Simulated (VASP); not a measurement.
Crystal: MgO.

```
Mg O
1.0
     0.00000    2.10600    2.10600
     2.10600    0.00000    2.10600
     2.10600    2.10600    0.00000
Mg O
1 1
Cartesian
  0.0000 0.0000 0.0000
  2.1060 2.1060 2.1060
```

| Property | Result |
| --- | --- |
| Program | VASP 6.6.1 |
| Task | relaxation of cell and atoms |
| Functional | LDA |
| Potentials or basis | VASP PAW LDA potentials, release 64 (Mg_sv, O) |
| Cutoff | 840 eV |
| k mesh | 8 × 8 × 8 |
| Occupations | gaussian, width 0.02 eV |
| Spin | no spin polarisation |

At the start: pressure -5.5 GPa; volume 9.34 Å³/atom.

Question: Where does the relaxation end?

Answer: Over 3 steps the energy falls by 5.4 meV/atom and the volume is 9.03 Å³/atom (-3.3 %); space group Fm-3m (No. 225, to 0.1 Å) before and after.

Step by step:
| step | energy change (eV) | largest force (eV/Å) | pressure (GPa) | volume (Å³) |
| --- | --- | --- | --- | --- |
| 1 | 0.0000 | 0.0000 | -5.54 | 18.68 |
| 2 | -0.0089 | 0.0000 | 2.47 | 17.82 |
| 3 | -0.0108 | 0.0000 | 0.00 | 18.07 |

Final structure:
```xyz
2
Lattice="0.0000 2.0827 2.0827 2.0827 0.0000 2.0827 2.0827 2.0827 0.0000" Properties=species:S:1:pos:R:3 pbc="T T T"
Mg    0.0000    0.0000    0.0000
O     2.0827    2.0827    2.0827
```

Cost: the LDA cell relaxation behind this (2 atoms in its input) took 23 s (wall time) on one MPI rank of AMD EPYC 7R13 (Zen 3). Launch command: `mpirun -np 1 vasp_std > vasp.out`. The host was shared with other jobs.
